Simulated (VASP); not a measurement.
Here is a VASP 6.6.1 calculation.

The input INCAR:

```
PREC = Accurate ; ENCUT = 520
EDIFF = 1E-7 ; ISMEAR = 0
SIGMA = 0.2 ; LREAL = F
LASPH = T ; NELM = 100
ALGO = Normal ; ISIF = 2
LWAVE = F ; LCHARG = F
GGA = PE ; NBANDS = 74
```

KPOINTS

```
Automatic mesh
0
Gamma
  4 4 4
```

POSCAR

```
Y5F
1.0
    4.0385522248      4.0320147638     -2.5249037887
   -4.0347320412      4.0296738808      2.5271615604
    4.0350468461     -4.0265685906      7.5765700605
Y F
10 2
Direct
    0.6002256270      0.5510755807      0.3494239108
    0.5997059413      0.0510761586      0.8491783477
    0.3999619871      0.9487161821      0.1506729707
    0.4004172600      0.4484630470      0.6505329030
    0.2021352852      0.8511368596      0.4505092474
    0.2017328370      0.3508413904      0.9502729443
    0.7976074803      0.6491834230      0.0495308152
    0.7980901089      0.1492225460      0.5499233881
    0.9998477750      0.2500707856      0.2499841154
   -0.0001938420      0.7500452832      0.7498068227
    0.9998868498      1.0002937067      0.0000592191
    0.0005826904      0.4998750370      0.5001053155
```

Potentials or basis: VASP PAW PBE potentials, release 64 (Y_sv, F).

Run with:

```console
$ cat potpaw_PBE.64/Y_sv/POTCAR potpaw_PBE.64/F/POTCAR > POTCAR
$ mpirun -np 1 vasp_std > vasp.out
```

Problem. What does it give for the band gap on the k mesh?

Solution. Zero (bands 62 and 63 overlap by 0.32 eV).

Problem. What does it give for the largest force?

Solution. 0.017 eV/Å.

Problem. Predict the pressure.

Solution. -0.1 GPa.

Forces in eV/Å, atoms in the order of the input:
```
Y   -0.006 -0.001  0.004
Y    0.005  0.000  0.011
Y   -0.002  0.001  0.001
Y   -0.010  0.000  0.006
Y    0.004 -0.012 -0.011
Y    0.007 -0.007  0.001
Y    0.002  0.010  0.000
Y   -0.006  0.011 -0.011
Y    0.002  0.001 -0.002
Y    0.008  0.000  0.004
F    0.002 -0.002 -0.002
F   -0.007 -0.001  0.000
```

Time and hardware: the PBE single point behind this (12 atoms in its input) took 48 min of wall time on one MPI rank of AMD EPYC 7R13. The host was shared with other jobs.
